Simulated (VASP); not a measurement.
# MgO (Fm-3m) in VASP: single point with LDA

Aim: the single point of MgO with LDA.

Program: VASP 6.6.1. These are calculated values, not measurements. Logs are shortened: lines on timing, memory, paths and dates and some standing lists are left out, and cuts for length are marked.

## 1. The cell of the first run

Symmetry: Fm-3m, No. 225, cubic system. Conventional cell: a = 4.119 Å, b = 4.119 Å, c = 4.119 Å, α = 90.00°, β = 90.00°, γ = 90.00°. Mg (site symmetry m-3m) has 6 O at 2.06 Å within 2.7 Å. Within 2.7 Å of O (site symmetry m-3m) lie 6 Mg at 2.06 Å.

## 2. Single point, LDA

INCAR

```
SYSTEM = MgO
  ALGO = Normal
  EDIFF = 1E-6
  ENCUT = 600
  GGA_COMPAT = .FALSE.
  ISIF = 2
  ISMEAR = 0
  LASPH = .TRUE.
  LCHARG = .FALSE.
  LREAL = .FALSE.
  LWAVE = .FALSE.
  NBANDS = 11
  NELM = 120
  PREC = Accurate
  SIGMA = 0.01
```

KPOINTS

```
k-points
0
G
  8 8 8
  0 0 0
```

POSCAR

```
MgO
1.0
    0.0000000000      2.0595237678      2.0595237678
    2.0595237678      0.0000000000      2.0595237678
    2.0595237678      2.0595237678      0.0000000000
Mg O
1 1
Direct
    0.0000000000      0.0000000000      0.0000000000
    0.5000000000      0.5000000000      0.5000000000
```

Potentials or basis: VASP PAW LDA potentials, release 64 (Mg, O).

The run is started by

```sh
$ cat potpaw_LDA.64/Mg/POTCAR potpaw_LDA.64/O/POTCAR > POTCAR
$ mpirun -np 1 vasp_std > vasp.out
```

OUTCAR:

```text
SYSTEM = MgO
   EDIFF = 1E-6
   ENCUT = 600
   ISIF = 2
   ISMEAR = 0
   LASPH = .TRUE.
   LREAL = .FALSE.
   NELM = 120
   PREC = Accurate

 ion  position               nearest neighbor table
   1  0.000  0.000  0.000-   2 2.06   2 2.06   2 2.06   2 2.06   2 2.06   2 2.06
   2  0.500  0.500  0.500-   1 2.06   1 2.06   1 2.06   1 2.06   1 2.06   1 2.06

  LATTYP: Found a face centered cubic cell.
 ALAT       =     4.1190475356

  Lattice vectors:

 A1 = (   0.0000000000,   2.0595237678,   2.0595237678)
 A2 = (   2.0595237678,   0.0000000000,   2.0595237678)
 A3 = (   2.0595237678,   2.0595237678,   0.0000000000)

Analysis of symmetry for initial positions (statically):
=====================================================================
 Subroutine PRICEL returns:
 Original cell was already a primitive cell.

 Routine SETGRP: Setting up the symmetry group for a
 face centered cubic supercell.

 Subroutine GETGRP returns: Found 48 space group operations
 (whereof 48 operations were pure point group operations)
 out of a pool of 48 trial point group operations.

The static configuration has the point symmetry O_h .

Analysis of symmetry for dynamics (positions and initial velocities):
=====================================================================
 Subroutine PRICEL returns:
 Original cell was already a primitive cell.

 Routine SETGRP: Setting up the symmetry group for a
 face centered cubic supercell.

 Subroutine GETGRP returns: Found 48 space group operations
 (whereof 48 operations were pure point group operations)
 out of a pool of 48 trial point group operations.

The dynamic configuration has the point symmetry O_h .

 Subroutine INISYM returns: Found 48 space group operations
 (whereof 48 operations are pure point group operations),
 and found     1 'primitive' translations

----------------------------------------------------------------------------------------

                                     Primitive cell

  volume of cell :      17.4715

  direct lattice vectors                    reciprocal lattice vectors
     0.000000000  2.059523768  2.059523768    -0.242774571  0.242774571  0.242774571
     2.059523768  0.000000000  2.059523768     0.242774571 -0.242774571  0.242774571
     2.059523768  2.059523768  0.000000000     0.242774571  0.242774571 -0.242774571

  length of vectors
     2.912606444  2.912606444  2.912606444     0.420497892  0.420497892  0.420497892
[... 87 lines left out ...]
   ISIF   =      2    stress and relaxation
   ISYM   =      2    0-nonsym 1-usesym 2-fastsym
   POTIM  = 0.5000    time-step for ionic-motion
   TEBEG  =    0.0;   TEEND  =   0.0 temperature during run
   PSTRESS=    0.0 pullay stress
   NELECT =       8.0000    total number of electrons
   NUPDOWN=      -1.0000    fix difference up-down
   EMIN   =  10.00;   EMAX   =-10.00  energy-range for DOS
   EFERMI =   0.00;   METHOD = LEGACY
   ISMEAR =     0;   SIGMA  =   0.01  broadening in eV -4-tet -1-fermi 0-gaus
   EFERMI_NEDOS =   21; number of points for ismear=-14 and -15
   IALGO  =     38    algorithm
   IMIX   =      4    mixing-type and parameters
     AMIX     =   0.40;   BMIX     =  1.00
     AMIX_MAG =   1.60;   BMIX_MAG =  1.00
  volume/ion in A,a.u.               =       8.74        58.95
  Fermi-wavevector in a.u.,A,eV,Ry     =   1.261812  2.384479 21.662785  1.592170
  Thomas-Fermi vector in A             =   2.395252
   LORBIT       =      0    0 simple, 1 ext, 2 COOP (PROOUT), +10 PAW based schemes
   GGA     = CA    functional components
   LHFCALC =     F    Hartree Fock is set to
   AEXX    =    0.0000 exact exchange contribution
   IVDW    =     0    specifies the selected vdW correction
   LEPSILON=     F    determine dielectric tensor
   LRPA    =     F    only Hartree local field effects (RPA)
 non-spin polarized calculation
 Gauss-broadening in eV      SIGMA  =   0.01
  energy-cutoff  :      600.00
  volume of cell :       17.47
 maximum number of plane-waves:       604
   NGX = 11   NGY = 11   NGZ = 11

 number of electron       7.9999997 magnetization

 Free energy of the ion-electron system (eV)
  ---------------------------------------------------
  ext. energy  EPLUGINS =         0.00000000
  ---------------------------------------------------
  free energy    TOTEN  =       -13.44479961 eV

  energy without entropy =      -13.44479961  energy(sigma->0) =      -13.44479961

 E-fermi :   3.5424     XC(G=0): -11.9188

 val. band max:        3.4060933421   @ k =   0.0000   0.0000   0.0000
 cond. band min:       8.7454530996   @ k =   0.0000   0.0000   0.0000
 fundamental gap:      5.3393597575
 Fermi energy:         3.5424003245

 k-point     1 :       0.0000    0.0000    0.0000
  band No.  band energies     occupation
      1     -13.9607      2.00000
      2       3.4061      2.00000
      3       3.4061      2.00000
      4       3.4061      2.00000
      5       8.7455      0.00000
      6      19.2963      0.00000
      7      19.2963      0.00000
      8      19.2963      0.00000
      9      23.4998      0.00000
     10      25.2282      0.00000
     11      25.2282      0.00000
[... 309 lines left out ...]
 k-point    24 :      -0.3750    0.2500    0.1250
  band No.  band energies     occupation
      1     -12.2509      2.00000
      2      -0.9400      2.00000
      3       1.2775      2.00000
      4       2.3046      2.00000
      5      13.3816      0.00000
      6      16.0277      0.00000
      7      17.3437      0.00000
      8      20.8209      0.00000
      9      24.4522      0.00000
     10      26.0421      0.00000
     11      30.2760      0.00000

 [... further k-points ...]

------------------------ aborting loop because EDIFF is reached ----------------------------------------

  FORCE on cell =-STRESS in cart. coord.  units (eV):
  Direction    XX          YY          ZZ          XY          YZ          ZX
  --------------------------------------------------------------------------------------
  -------------------------------------------------------------------------------------
  Total        0.3651707      0.3651707      0.3651707      0.0000000     -0.0000000      0.0000000
  in kB       33.4869886     33.4869886     33.4869886      0.0000000     -0.0000000      0.0000000
  external PRESSURE =      33.4869886 kB  Pullay stress =       0.0000000 kB

 VOLUME and BASIS-vectors are now :
 -----------------------------------------------------------------------------
  energy-cutoff  :      600.00
  volume of cell :       17.47
      direct lattice vectors                 reciprocal lattice vectors
     0.000000000  2.059523768  2.059523768    -0.242774571  0.242774571  0.242774571
     2.059523768  0.000000000  2.059523768     0.242774571 -0.242774571  0.242774571
     2.059523768  2.059523768  0.000000000     0.242774571  0.242774571 -0.242774571

 POSITION                                       TOTAL-FORCE (eV/Angst)
 -----------------------------------------------------------------------------------
      0.00000      0.00000      0.00000         0.000000     -0.000000      0.000000
      2.05952      2.05952      2.05952        -0.000000      0.000000     -0.000000
 -----------------------------------------------------------------------------------
    total drift:                               -0.000000     -0.000000      0.000000

  FREE ENERGIE OF THE ION-ELECTRON SYSTEM (eV)
  ---------------------------------------------------
  free  energy   TOTEN  =       -13.4447996120 eV

  energy  without entropy=      -13.4447996120  energy(sigma->0) =      -13.44479961
```

stdout:

```text
POSCAR found type information on POSCAR MgO
 POSCAR found :  2 types and       2 ions
 scaLAPACK will be used
 LDA part: xc-table for (Slater(with rela. corr.)+CA(PZ))
 , standard interpolation
 POSCAR, INCAR and KPOINTS ok, starting setup
 FFT: planning ... GRIDC
 FFT: planning ... GRID_SOFT
 FFT: planning ... GRID
 WAVECAR not read
 entering main loop
```

Run time: 3.9 s. Hardware: 1 thread of Intel Xeon 8481C, shared host; peak memory 0.13 GiB.

Results:

```
Free energy            : -13.4448 eV
Pressure               : 3.3 GPa
Band gap on the k mesh : 5.34 eV
```

Levels at points of the mesh, in eV from the valence-band top:
```csv
k point,band 2,band 3,band 4,band 5,band 6,band 7
"(0.00, 0.00, 0.00)",0.00,0.00,0.00,5.34,15.89,15.89
"(0.50, 0.00, 0.00)",-5.01,-0.75,-0.75,8.16,13.16,16.69
"(0.50, 0.50, 0.00)",-4.44,-1.47,-1.47,8.95,10.45,13.61
```

Caveat: the cell stands under pressure.
